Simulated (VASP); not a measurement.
# In7GaAs8 (P1) in VASP: settings compared, part 3 of 3

VASP 6.6.1. The steps go on from the part before.

## 4. Single point, HSE06

Contents of POSCAR:

```
In7GaAs8
1.0
   12.0669230000      0.0000000000      0.0000000000
    0.0000000000     12.0669230000      0.0000000000
    0.0000000000      0.0000000000     12.0669230000
In As Ga
28 32 4
Direct
    0.0002810000      0.0024320000      0.9980500000
    0.9986590000      0.0054750000      0.5028980000
    0.0000400000      0.4984520000      0.9976560000
    0.9980740000      0.4968570000      0.5018060000
    0.5007200000      0.0013460000      0.9997080000
    0.5021880000      0.0023680000      0.5008550000
    0.4996630000      0.5005350000      0.0000730000
    0.5022490000      0.4987380000      0.5003420000
    0.2478530000      0.2523190000      0.9994820000
    0.2477700000      0.2532370000      0.4999530000
    0.2503710000      0.7477180000      0.0023670000
    0.2508400000      0.7480780000      0.4973390000
    0.7524590000      0.2532750000      0.9955910000
    0.7504860000      0.7477320000      0.9974730000
    0.7499840000      0.7481210000      0.5023620000
    0.2504810000      0.0002650000      0.2501660000
    0.2482430000      0.0024040000      0.7502560000
    0.2470870000      0.4973410000      0.7501950000
    0.7508880000      0.0028690000      0.2515150000
    0.7530700000      0.0050280000      0.7481140000
    0.7504350000      0.4978490000      0.2527600000
    0.0005450000      0.2527540000      0.2531630000
    0.0029480000      0.7486220000      0.2500010000
    0.9980550000      0.7474830000      0.7502320000
    0.5005260000      0.2526560000      0.2522470000
    0.5050850000      0.2525640000      0.7481090000
    0.4986500000      0.7478590000      0.2505540000
    0.5033090000      0.7482000000      0.7500060000
    0.1240080000      0.1258700000      0.1263930000
    0.1185530000      0.1345780000      0.6311720000
    0.1304560000      0.6170130000      0.1297230000
    0.1245400000      0.6243590000      0.6241770000
    0.6260720000      0.1285310000      0.1230960000
    0.6325580000      0.1321710000      0.6184620000
    0.6259630000      0.6237260000      0.1261120000
    0.6324170000      0.6168960000      0.6311100000
    0.3697760000      0.3808080000      0.1302340000
    0.3753590000      0.3753480000      0.6253010000
    0.3758500000      0.8752580000      0.1248420000
    0.3757910000      0.8747670000      0.6246670000
    0.8755130000      0.3753670000      0.1253330000
    0.8696520000      0.3690620000      0.6291280000
    0.8758770000      0.8748610000      0.1239260000
    0.8754600000      0.8752280000      0.6251290000
    0.3739500000      0.1258990000      0.3763900000
    0.3770030000      0.1282710000      0.8741210000
    0.3704950000      0.6165830000      0.3691280000
    0.3737300000      0.6241020000      0.8736830000
    0.8698390000      0.1340010000      0.3822590000
    0.8819970000      0.1322600000      0.8685890000
    0.8755840000      0.6248250000      0.3757430000
    0.8687060000      0.6163260000      0.8675830000
    0.1307760000      0.3831020000      0.3695700000
    0.1162830000      0.3676500000      0.8669710000
    0.1237390000      0.8778270000      0.3770100000
    0.1245320000      0.8728070000      0.8757120000
    0.6326910000      0.3687670000      0.3831690000
    0.6305920000      0.3826570000      0.8695380000
    0.6248350000      0.8737550000      0.3755240000
    0.6273490000      0.8777610000      0.8734320000
    0.7520820000      0.2518320000      0.5030640000
    0.2503580000      0.4994600000      0.2491260000
    0.7516830000      0.4949480000      0.7478290000
    0.9951420000      0.2518650000      0.7471680000
```

Contents of INCAR.step1:

```
SYSTEM = In7GaAs8
PREC     = Accurate       ! precision mode
ENCUT    = 520            ! plane-wave cutoff, eV
EDIFF    = 1E-5           ! SCF threshold, eV
ISMEAR   = -1             ! smearing method
SIGMA    = 0.05           ! smearing width, eV
LREAL    = Auto         
LASPH    = .True.         ! aspherical terms in the spheres
NELM     = 80             ! most SCF steps
ALGO     = Normal         ! electronic algorithm
ISIF     = 2              ! what is computed and relaxed
LWAVE    = .True.         ! write WAVECAR
LCHARG   = .False.        ! write CHGCAR
GGA      = PE             ! functional
NBANDS   = 326            ! bands
LUSENCCL = .False.
```

Contents of INCAR.step2:

```
SYSTEM = In7GaAs8
PREC     = Accurate       ! precision mode
ENCUT    = 520            ! plane-wave cutoff, eV
EDIFF    = 1E-7           ! SCF threshold, eV
ISMEAR   = -1             ! smearing method
SIGMA    = 0.05           ! smearing width, eV
LREAL    = Auto         
LASPH    = .True.         ! aspherical terms in the spheres
NELM     = 80             ! most SCF steps
ALGO     = Normal         ! electronic algorithm
ISIF     = 2              ! what is computed and relaxed
LWAVE    = .False.        ! write WAVECAR
LCHARG   = .False.        ! write CHGCAR
GGA      = PE             ! functional
LHFCALC  = .True.         ! exact exchange
HFSCREEN = 0.2079         ! screening, 1/A
PRECFOCK = Fast         
ISTART   = 1            
NBANDS   = 326            ! bands
LUSENCCL = .False.
```

Contents of KPOINTS:

```
regular mesh
0
Gamma
  1 1 1
  0 0 0
```

Launch:

```
cat potpaw_PBE.64/In_d/POTCAR potpaw_PBE.64/As/POTCAR potpaw_PBE.64/Ga_d/POTCAR > POTCAR
cp INCAR.step1 INCAR
mpirun -np 1 vasp_gam > vasp.out
cp INCAR.step2 INCAR
mpirun -np 1 vasp_gam > vasp.out
```

It took 26 min on 1 × NVIDIA H100 80GB with 1 thread of AMD EPYC 7R13 (Zen 3), shared host; peak memory 1.9 GiB.

The run converged. Its results:

- Free energy: -293.1514 eV
- Pressure: 0.6 GPa
- Largest force: 0.078 eV/Å

Forces on the atoms (eV/Å):
```
In   0.009 -0.021 -0.008
In  -0.027 -0.007  0.005
In  -0.009 -0.048 -0.043
In   0.003  0.006 -0.004
In   0.012 -0.004 -0.018
In   0.006  0.003 -0.018
In  -0.036  0.061 -0.006
In   0.025 -0.045  0.013
In  -0.022  0.002  0.002
In   0.013 -0.001 -0.009
In  -0.006 -0.011 -0.030
In  -0.008 -0.001  0.024
In  -0.003  0.009 -0.001
In   0.002 -0.016  0.005
In   0.005 -0.010 -0.033
In  -0.021  0.000  0.005
In  -0.005 -0.024 -0.001
In  -0.022  0.009 -0.026
In  -0.005 -0.031  0.010
In   0.011 -0.028 -0.035
In  -0.002  0.010 -0.002
In   0.013  0.006 -0.048
In  -0.049 -0.001  0.000
In  -0.002 -0.031 -0.009
In   0.001 -0.025  0.023
In  -0.019  0.028 -0.039
In  -0.002 -0.022 -0.014
In  -0.045 -0.009 -0.010
As   0.027  0.014 -0.002
As  -0.016 -0.015 -0.005
As  -0.003  0.017 -0.019
As   0.003  0.001  0.020
As   0.017 -0.002  0.036
As  -0.032 -0.022 -0.001
As   0.003  0.029  0.001
As  -0.030  0.012 -0.015
As  -0.011  0.002 -0.015
As   0.002 -0.004  0.006
As  -0.002  0.003  0.016
As   0.014  0.012  0.012
As   0.006 -0.005  0.012
As   0.003  0.012  0.030
As   0.002  0.008  0.022
As   0.005  0.019  0.009
As   0.034  0.028 -0.004
As  -0.012 -0.019  0.005
As   0.015  0.034  0.020
As   0.030  0.004  0.031
As  -0.014 -0.023 -0.006
As  -0.011  0.000  0.009
As   0.011  0.005  0.002
As   0.032  0.025  0.029
As  -0.011 -0.031  0.012
As   0.037  0.047  0.050
As   0.019 -0.013 -0.021
As   0.017  0.026  0.002
As  -0.034 -0.002 -0.028
As   0.002 -0.022  0.012
As   0.017  0.011  0.017
As  -0.017  0.000  0.011
Ga   0.014  0.017  0.038
Ga   0.017  0.003  0.001
Ga   0.027  0.014 -0.015
Ga   0.018  0.017 -0.005
```

Levels at points of the mesh, in eV from the Fermi level:
```
           k point  band 285  band 286  band 287  band 288  band 289  band 290  band 291  band 292
(0.00, 0.00, 0.00)     -1.26     -0.30     -0.29     -0.29      0.23      1.28      1.34      1.34
```

Caveat: the k points lie up to 0.52 Å⁻¹ apart; the PAW data sets were made with another functional, which shifts forces and pressure a little; spin-orbit coupling is left out, which moves the levels of the heavy elements.

## 5. Overview

| task | level | cell | k mesh | cutoff (eV) | grid for exact exchange (PRECFOCK) | share of exact exchange | screening parameter | gap on the mesh (eV) | pressure (GPa) | largest force (eV/Å) |
| --- | --- | --- | --- | --- | --- | --- | --- | --- | --- | --- |
| single point | PBEsol | a = 12.067 Å, 64 atoms, atomic positions A | 1 × 1 × 1, shifted | 520 | - | - | - | 1.00 | 0.1 | 0.06 |
| relaxation of volume and atoms at fixed shape | PBEsol | relaxed from a = 12.072 Å, 64 atoms, atomic positions B | 1 × 1 × 1, shifted | 600 | - | - | - | 1.00 | 0.0 | 0.03 |
| single point | HSE06 | a = 12.067 Å, 64 atoms, atomic positions A | 1 × 1 × 1 | 520 | Fast | 0.25 | 0.2079 1/Å | - | 0.6 | 0.08 |

Alike in all rows: potentials or basis VASP PAW PBE potentials, release 64 (In_d, As, Ga_d); no spin polarisation; smearing fermi-dirac 0.05 eV.

Caveats: some runs use coarse meshes; the PAW data sets were made with another functional, which shifts forces and pressure a little; spin-orbit coupling is left out, which moves the levels of the heavy elements; a shifted mesh leaves out Γ, where band edges can lie (at least some runs).

Total energies depend on the potentials used, so only differences within one code and one set of settings carry meaning.
